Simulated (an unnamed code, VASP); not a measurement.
**Al6H: VASP beside the unnamed code**

```
CELL_PARAMETERS angstrom
5.71352 0.00000 0.00000
0.00000 5.71352 0.00000
0.00000 0.00000 22.17470
ATOMIC_POSITIONS crystal
Al 0.25000 0.25000 0.18039
Al 0.25000 0.75000 0.18039
Al 0.75000 0.25000 0.18039
Al 0.75000 0.75000 0.18039
Al 0.00000 0.00000 0.27441
Al 0.00000 0.50000 0.27441
Al 0.50000 0.00000 0.27441
Al 0.50000 0.50000 0.27441
Al 0.25000 0.25000 0.36865
Al 0.25000 0.75000 0.36865
Al 0.75000 0.25000 0.36865
Al 0.75000 0.75000 0.36865
H 0.25000 0.93437 0.43224
H 0.25000 0.06563 0.43224
```

Alike in both runs: task single point; functional PBE; k mesh 5 × 5 × 1; occupations gaussian, width 0.1 eV; no spin polarisation.

```csv
,VASP,unnamed code
version,VASP 6.6.1,unnamed code
potentials or method,"VASP PAW PBE potentials, release 64 (Al, H)","scalar-relativistic, plane waves, PAW"
plane-wave cutoff (eV),520,420
valence electrons in the cell,38,38
```

|  | VASP | unnamed code | unnamed code less VASP |
| --- | --- | --- | --- |
| gap on the k mesh at the Fermi level (eV) | none | none | - |
| rms of the force components (eV/Å) | 0.671 | 0.674 | +0.0026 |

Atom by atom the forces differ by 0.003 eV/Å (rms over components). A gap of «none» marks a metal or a gap that the smearing closes. The functional is the same, so the differences come from potentials, cutoffs and numerics.

Time and hardware:

|  | VASP | unnamed code |
| --- | --- | --- |
| wall time | not given | 38 s |
| run on | 1 core | 1 thread |
| processor | AMD EPYC 9R45 (Zen 5) | Arm Neoverse N1 |
| launch command | `mpirun -np 1 vasp_std > vasp.out` | `dft run input.yaml --threads 1 --pin off --max-ram 3072MiB --backend cpu --events-out ev --progress --plain --runs-dir out` |

Each time is that of a single run on a shared host, so it is rough. A run may also have computed things that aren't shown. The unnamed code was a development build.
